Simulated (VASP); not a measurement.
# TiCl2F (Cmm2) in VASP: relaxation of cell and atoms with PBE

Aim: the relaxation of cell and atoms of TiCl2F with PBE.

Everything below comes from runs of VASP 6.6.1. Logs are shortened: lines on timing, memory, paths and dates and some standing lists are left out, and cuts for length are marked.

### Step 1. The cell of the first run

Symmetry: Cmm2, No. 35, orthorhombic system. The conventional cell has a = 4.084 Å, b = 5.607 Å, c = 7.530 Å, α = 90.00°, β = 90.00°, γ = 90.00°. Ti (site symmetry mm2) has 4 Cl at 2.29 to 2.99 Å and 4 F at 2.31 to 3.00 Å within 3.1 Å. Cl (site symmetry mm2) has 10 Cl at 3.08 to 4.08 Å and 2 Ti at 3.33 to 4.20 Å and 4 F at 3.73 to 4.19 Å within 4.2 Å. Within 2.8 Å of Cl (site symmetry mm2) lie 1 F at 2.11 Å and 2 Ti at 2.29 Å. F (site symmetry mm2) has 1 Cl at 2.11 Å and 2 Ti at 2.31 Å within 2.8 Å.

The cell was generated, and may not be a known phase.

### Step 2. Relaxation of cell and atoms, PBE, collinear spin

The input, INCAR:

```
SYSTEM = TiCl2F
PREC = Accurate ; ENCUT = 600
EDIFF = 1E-7 ; ISMEAR = 0
SIGMA = 0.15 ; LREAL = .FALSE.
LASPH = .TRUE. ; NELM = 200
ALGO = Normal ; ISIF = 3
LWAVE = .FALSE. ; LCHARG = .FALSE.
ISPIN = 2 ; MAGMOM = 1 0 0 0
LORBIT = 11 ; LMAXMIX = 4
GGA = PE ; IBRION = 2
NSW = 36 ; EDIFFG = -0.08
GGA_COMPAT = .FALSE. ; NELMIN = 4
```

The input, KPOINTS:

```
Automatic mesh
0
G
  4 4 2
  0 0 0
```

The input, POSCAR:

```
TiCl2F
1.0
    2.0421871400     -2.8034699300      0.0000000000
    2.0421871400      2.8034699300      0.0000000000
    0.0000000000      0.0000000000      7.5301547900
Ti Cl F
1 2 1
Direct
    0.0000000000      0.0000000000      0.0154111300
    0.0000000000      0.0000000000      0.5728796600
    0.5000000000      0.5000000000      0.8789942100
    0.5000000000      0.5000000000      0.1589690000
```

Potentials or basis: VASP PAW PBE potentials, release 64 (Ti_sv, Cl, F).

The run is started by

```
$ cat potpaw_PBE.64/Ti_sv/POTCAR potpaw_PBE.64/Cl/POTCAR potpaw_PBE.64/F/POTCAR > POTCAR
$ mpirun -np 1 vasp_std > vasp.out
```

OUTCAR:

```text
SYSTEM = TiCl2F
   PREC = Accurate
   ENCUT = 600
   EDIFF = 1E-7
   ISMEAR = 0
   LREAL = .FALSE.
   LASPH = .TRUE.
   NELM = 200
   ISIF = 3
   ISPIN = 2
   LORBIT = 11
   GGA = PE
   IBRION = 2
   NSW = 36
   EDIFFG = -0.08
   NELMIN = 4

 ion  position               nearest neighbor table
   1  0.000  0.000  0.015-   3 2.29   3 2.29   4 2.31   4 2.31
   2  0.000  0.000  0.573-
   3  0.500  0.500  0.879-   4 2.11   1 2.29   1 2.29
   4  0.500  0.500  0.159-   3 2.11   1 2.31   1 2.31

  LATTYP: Found a base centered orthorhombic cell.
 ALAT       =     4.0843742800
 B/A-ratio  =     1.3727781725
 C/A-ratio  =     1.8436495467

  Lattice vectors:

 A1 = (   2.0421871400,  -2.8034699300,   0.0000000000)
 A2 = (   2.0421871400,   2.8034699300,   0.0000000000)
 A3 = (   0.0000000000,   0.0000000000,   7.5301547900)

Analysis of symmetry for initial positions (statically):
=====================================================================
 Subroutine PRICEL returns:
 Original cell was already a primitive cell.

 Routine SETGRP: Setting up the symmetry group for a
 base centered orthorhombic supercell.

 Subroutine GETGRP returns: Found  4 space group operations
 (whereof  4 operations were pure point group operations)
 out of a pool of  8 trial point group operations.

The static configuration has the point symmetry C_2v.

Analysis of symmetry for dynamics (positions and initial velocities):
=====================================================================
 Subroutine PRICEL returns:
 Original cell was already a primitive cell.

 Routine SETGRP: Setting up the symmetry group for a
 base centered orthorhombic supercell.

 Subroutine GETGRP returns: Found  4 space group operations
 (whereof  4 operations were pure point group operations)
 out of a pool of  8 trial point group operations.

The dynamic configuration has the point symmetry C_2v.

Analysis of structural, dynamic, and magnetic symmetry:
=====================================================================
 Subroutine PRICEL returns:
 Original cell was already a primitive cell.

 Routine SETGRP: Setting up the symmetry group for a
 base centered orthorhombic supercell.

 Subroutine GETGRP returns: Found  4 space group operations
 (whereof  4 operations were pure point group operations)
 out of a pool of  8 trial point group operations.

The overall configuration has the point symmetry C_2v.

 Subroutine INISYM returns: Found  4 space group operations
 (whereof  4 operations are pure point group operations),
 and found     1 'primitive' translations

----------------------------------------------------------------------------------------

                                     Primitive cell

  volume of cell :      86.2234

  direct lattice vectors                    reciprocal lattice vectors
     2.042187140 -2.803469930  0.000000000     0.244835544 -0.178350406  0.000000000
     2.042187140  2.803469930  0.000000000     0.244835544  0.178350406  0.000000000
     0.000000000  0.000000000  7.530154790     0.000000000  0.000000000  0.132799395

  length of vectors
     3.468424997  3.468424997  7.530154790     0.302908090  0.302908090  0.132799395

  position of ions in fractional coordinates (direct lattice)
     0.000000000  0.000000000  0.015411130
     0.000000000  0.000000000  0.572879660
     0.500000000  0.500000000  0.878994210
     0.500000000  0.500000000  0.158969000

  ion indices of the primitive-cell ions
   primitive index   ion index
                 1           1
                 2           2
                 3           3
                 4           4

----------------------------------------------------------------------------------------

 KPOINTS: Automatic mesh

Automatic generation of k-mesh.
 Grid dimensions read from file:
 generate k-points for:    4    4    2

[... 21 lines left out ...]
  0.250000  0.000000  0.000000      4.000000
  0.500000  0.000000  0.000000      2.000000
  0.250000  0.250000  0.000000      2.000000
  0.500000  0.250000  0.000000      4.000000
 -0.250000  0.250000  0.000000      2.000000
  0.500000  0.500000  0.000000      1.000000
  0.000000  0.000000  0.500000      1.000000
  0.250000  0.000000  0.500000      4.000000
  0.500000  0.000000  0.500000      2.000000
  0.250000  0.250000  0.500000      2.000000
  0.500000  0.250000  0.500000      4.000000
 -0.250000  0.250000  0.500000      2.000000
  0.500000  0.500000  0.500000      1.000000
   k-points           NKPTS =     14   k-points in BZ     NKDIM =     14   number of bands    NBANDS=     21
   number of dos      NEDOS =    301   number of ions     NIONS =      4
   total plane-waves  NPLWV =  47040
   dimension x,y,z NGX =    28 NGY =   28 NGZ =   60
   dimension x,y,z NGXF=    56 NGYF=   56 NGZF=  120
   ions per type =               1   2   1
   NGX,Y,Z   is equivalent  to a cutoff of  13.42, 13.42, 13.25 a.u.
   NGXF,Y,Z  is equivalent  to a cutoff of  26.84, 26.84, 26.49 a.u.
 SYSTEM =  TiCl2F
   PREC   = accura    normal or accurate (medium, high low for compatibility)
   ISTART =      0    job   : 0-new  1-cont  2-samecut
   ICHARG =      2    charge: 1-file 2-atom 10-const
   ISPIN  =      2    spin polarized calculation?
   LNONCOLLINEAR =      F non collinear calculations
   LSORBIT =      F    spin-orbit coupling
   LASPH  =      T    aspherical Exc in radial PAW
   ENCUT  =  600.0 eV  44.10 Ry    6.64 a.u.   6.93  6.93 15.04*2*pi/ulx,y,z
   NELM   =    200;   NELMIN=  4; NELMDL= -5     # of ELM steps
   EDIFF  = 0.1E-06   stopping-criterion for ELM
   LREAL  =      F    real-space projection
   EDIFFG = -.8E-01   stopping-criterion for IOM
   NSW    =     36    number of steps for IOM
   IBRION =      2    ionic relax: 0-MD 1-quasi-New 2-CG
   NFREE  =      1    steps in history (QN), initial steepest desc. (CG)
   ISIF   =      3    stress and relaxation
   ISYM   =      2    0-nonsym 1-usesym 2-fastsym
   POTIM  = 0.5000    time-step for ionic-motion
   TEBEG  =    0.0;   TEEND  =   0.0 temperature during run
   PSTRESS=    0.0 pullay stress
   NELECT =      33.0000    total number of electrons
   NUPDOWN=      -1.0000    fix difference up-down
   EMIN   =  10.00;   EMAX   =-10.00  energy-range for DOS
   EFERMI =   0.00;   METHOD = LEGACY
   ISMEAR =     0;   SIGMA  =   0.15  broadening in eV -4-tet -1-fermi 0-gaus
   EFERMI_NEDOS =   21; number of points for ismear=-14 and -15
   IALGO  =     38    algorithm
   IMIX   =      4    mixing-type and parameters
     AMIX     =   0.40;   BMIX     =  1.00
     AMIX_MAG =   1.60;   BMIX_MAG =  1.00
  volume/ion in A,a.u.               =      21.56       145.47
  Fermi-wavevector in a.u.,A,eV,Ry     =   1.188605  2.246139 19.222077  1.412783
  Thomas-Fermi vector in A             =   2.324731
   LORBIT       =     11    0 simple, 1 ext, 2 COOP (PROOUT), +10 PAW based schemes
   GGA     = PE    functional components
   LHFCALC =     F    Hartree Fock is set to
   AEXX    =    0.0000 exact exchange contribution
   IVDW    =     0    specifies the selected vdW correction
   LEPSILON=     F    determine dielectric tensor
   LRPA    =     F    only Hartree local field effects (RPA)
 conjugate gradient relaxation of ions
 spin polarized calculation
 Gauss-broadening in eV      SIGMA  =   0.15
  energy-cutoff  :      600.00
  volume of cell :       86.22
 maximum number of plane-waves:      2900
   NGX = 13   NGY = 13   NGZ = 31

--------------------------------------- Ionic step        1  -------------------------------------------

 number of electron      33.0000005 magnetization       1.3455905

 Free energy of the ion-electron system (eV)
  ---------------------------------------------------
  ext. energy  EPLUGINS =         0.00000000
  ---------------------------------------------------
  free energy    TOTEN  =       -16.11632660 eV

  energy without entropy =      -16.06129535  energy(sigma->0) =      -16.08881097

------------------------ aborting loop because EDIFF is reached ----------------------------------------

  FORCE on cell =-STRESS in cart. coord.  units (eV):
  Direction    XX          YY          ZZ          XY          YZ          ZX
  --------------------------------------------------------------------------------------
  -------------------------------------------------------------------------------------
  Total       -0.8616459     -2.8009434      8.0390730      0.0000000      0.0000000      0.0000000
  in kB      -16.0108375    -52.0462655    149.3795730      0.0000000      0.0000000      0.0000000
  external PRESSURE =      27.1074900 kB  Pullay stress =       0.0000000 kB
[... 95 lines left out ...]
  FREE ENERGIE OF THE ION-ELECTRON SYSTEM (eV)
  ---------------------------------------------------
  free  energy   TOTEN  =       -17.1984396853 eV

  energy  without entropy=      -17.1512422201  energy(sigma->0) =      -17.17484095

[... ionic steps 4 to 23 ...]

--------------------------------------- Ionic step       24  -------------------------------------------

 number of electron      33.0000009 magnetization       0.9526780

 E-fermi :   4.1533     XC(G=0):  -9.4997

 val. band max:        4.1301295820   @ k =   0.0000   0.0000   0.5000
 cond. band min:       4.1756802565   @ k =   0.2500   0.0000   0.5000
 fundamental gap:      0.0455506744
 Fermi energy:         4.1533397350

 spin component 1

 k-point     1 :       0.0000    0.0000    0.0000
  band No.  band energies     occupation
      1     -54.0623      1.00000
      2     -30.4939      1.00000
      3     -30.0814      1.00000
      4     -30.0804      1.00000
      5     -20.8503      1.00000
      6     -14.0010      1.00000
[... 739 lines left out ...]
--------------------------------------- Ionic step       26  -------------------------------------------

 number of electron      33.0000000 magnetization       0.9422881

 Free energy of the ion-electron system (eV)
  ---------------------------------------------------
  ext. energy  EPLUGINS =         0.00000000
  ---------------------------------------------------
  free energy    TOTEN  =       -18.53808970 eV

  energy without entropy =      -18.51029830  energy(sigma->0) =      -18.52419400

 E-fermi :   4.3626     XC(G=0):  -9.6263

 val. band max:        4.3162667619   @ k =   0.0000   0.0000   0.5000
 cond. band min:       4.3916029815   @ k =   0.2500   0.0000   0.5000
 fundamental gap:      0.0753362196
 Fermi energy:         4.3625734198

 spin component 1

 k-point     1 :       0.0000    0.0000    0.0000
  band No.  band energies     occupation
      1     -53.8595      1.00000
      2     -30.2911      1.00000
      3     -29.8770      1.00000
      4     -29.8764      1.00000
      5     -20.7280      1.00000
      6     -13.7463      1.00000
[... 695 lines left out ...]
  FREE ENERGIE OF THE ION-ELECTRON SYSTEM (eV)
  ---------------------------------------------------
  free  energy   TOTEN  =       -18.5380897020 eV

  energy  without entropy=      -18.5102982964  energy(sigma->0) =      -18.52419400

 reached required accuracy - stopping structural energy minimisation

 total charge

# of ion       s       p       d       tot
------------------------------------------
    1        2.113   6.076   1.971  10.160
    2        1.634   3.298   0.000   4.932
    3        1.616   3.532   0.000   5.148
    4        1.736   4.328   0.000   6.064
--------------------------------------------------
tot          7.099  17.233   1.971  26.304

 magnetization (x)

# of ion       s       p       d       tot
------------------------------------------
    1        0.006   0.012   0.772   0.790
    2        0.000   0.007   0.000   0.007
    3       -0.001  -0.020   0.000  -0.021
    4        0.000   0.002   0.000   0.002
--------------------------------------------------
tot          0.006   0.001   0.772   0.778
```

Run time: 23 min. Hardware: 1 thread of Oxide Virtual Turin-like, shared host; peak memory 0.25 GiB.

What came out:

- Free energy: -18.5381 eV
- Relaxed volume: 17.78 Å³/atom
- Relaxed cell: a = 2.878 Å, b = 2.878 Å, c = 8.588 Å, α = 90.00°, β = 90.00°, γ = 90.24°
- Space group after relaxing (to 0.1 Å): P4mm (No. 99)
- Energy gained by relaxing: 605.4 meV/atom
- Ionic steps: 26
- Pressure after relaxing: 0.1 GPa
- Largest force after relaxing: 0.046 eV/Å
- Net moment: 0.94 μB per cell
- Site moments: Ti +0.79; Cl +0.01, -0.02; F +0.00 μB
- Valence electrons inside the program's atomic spheres: Ti 10.16; Cl 4.93, 5.15; F 6.06

Forces on the atoms (eV/Å):
```
Ti   0.000  0.000  0.016
Cl   0.000  0.000 -0.046
Cl   0.000  0.000  0.003
F    0.000  0.000  0.027
```

Stress tensor (GPa, compression positive):
```
 0.15  0.00  0.00
 0.00 -0.05  0.00
 0.00  0.00  0.12
```

The path:
```
step  energy change (eV)  largest force (eV/Å)  pressure (GPa)  volume (Å³)
   1              0.0000                5.3335            2.71        86.22
   2             -1.0437                1.3878           -6.32        90.44
   3             -1.0821                1.1576           -5.20        89.66
   4             -1.5111                0.9673           -2.79        81.50
   5             -1.6653                1.0527            0.76        75.36
   6             -1.6673                1.1019            1.57        74.32
   7             -1.8270                1.0033            1.43        73.82
   8             -1.9179                1.5775            2.54        72.45
   9             -2.0385                1.3100            1.50        73.35
  10             -2.2720                0.7876            0.03        75.76
  11             -1.9791                1.9938            3.63        79.25
  12             -2.3194                0.4075            0.29        76.67
  13             -2.3214                0.4399            0.38        76.96
  14             -2.3743                0.1280           -0.04        77.40
  15             -2.3801                0.2930           -0.17        77.59
  16             -2.3860                0.1867           -0.39        77.44
  17             -2.3928                0.2334           -0.99        76.98
  18             -2.3965                0.2152           -0.80        76.48
  19             -2.4043                0.1824           -0.20        75.00
  20             -2.4037                0.2524            1.16        72.06
  21             -2.4067                0.2191            0.44        73.57
  22             -2.4118                0.1105            0.19        73.27
  23             -2.4160                0.2490           -0.47        72.35
  24             -2.4165                0.1843           -0.31        72.58
  25             -2.4202                0.1148           -0.17        72.00
  26             -2.4218                0.0456            0.08        71.11
```

Final structure:
```xyz
4
Lattice="2.0305 -2.0392 0.0000 2.0305 2.0392 0.0000 0.0000 0.0000 8.5877" Properties=species:S:1:pos:R:3 pbc="T T T"
Ti    0.0000    0.0000    0.4623
Cl    0.0000    0.0000    4.4195
Cl    2.0305    0.0000    7.5293
F     2.0305    0.0000    1.5546
```

Caveat: the k points lie up to 0.55 Å⁻¹ apart in the final cell; the volume moved by over 15 % at a fixed basis, so the end points are rough; this functional lacks dispersion, which binds layers or chains, so the pressure and a relaxed spacing across them are unreliable; semilocal functionals often make such compounds metallic where correlation or magnetic order opens a gap, which also shifts bond lengths; the relaxation stopped at a loose force limit of 0.08 eV/Å, so its end isn't a converged minimum.
